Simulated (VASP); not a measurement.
Set up this calculation in VASP 6.6.1, as the native input.

* Task: single point
* Functional: PBE
* Potentials or basis: VASP PAW PBE potentials, release 64 (Cd, S)
* Cutoff: 500 eV
* k mesh: 12 × 12 × 12
* Occupations: gaussian, width 0.03 eV
* Spin: no spin polarisation
* Dipole correction: no
* Further INCAR settings: ALGO = Normal; EDIFF = 1e-06; NBANDS = 16

The structure of CdS lies in POSCAR:

```
CdS
1.0
    0.0000000000      2.7190033884      2.7190033884
    2.7190033884      0.0000000000      2.7190033884
    2.7190033884      2.7190033884      0.0000000000
Cd S
1 1
Direct
    0.0000000000      0.0000000000      0.0000000000
    0.5000000000      0.5000000000      0.5000000000
```

One way to write it, as run:

INCAR

```
PREC = Accurate
ENCUT = 500
EDIFF = 1E-6
ISMEAR = 0
SIGMA = 0.03
LREAL = False
LASPH = True
NELM = 120
ALGO = Normal
ISIF = 2
LWAVE = False
LCHARG = True
GGA = PE
LELF = True
LVHAR = True
NBANDS = 16
GGA_COMPAT = False
```

KPOINTS

```
regular mesh
0
Gamma
  12 12 12
```

Potentials or basis: VASP PAW PBE potentials, release 64 (Cd, S).

Run with:

```console
$ cat potpaw_PBE.64/Cd/POTCAR potpaw_PBE.64/S/POTCAR > POTCAR
$ mpirun -np 1 vasp_std > vasp.out
```

Results of the run:

```
Pressure               : 2.8 GPa
Band gap on the k mesh : 0.25 eV (least direct gap 1.78 eV)
```

Caveat: semilocal functionals underestimate gaps, and a narrow one can read as zero.

Wall time 34 s on 1 thread of Intel(R) Xeon(R) Platinum 8259CL CPU @ 2.50GHz (Skylake/Cascade Lake), with other jobs on the host, peak memory 0.18 GiB.
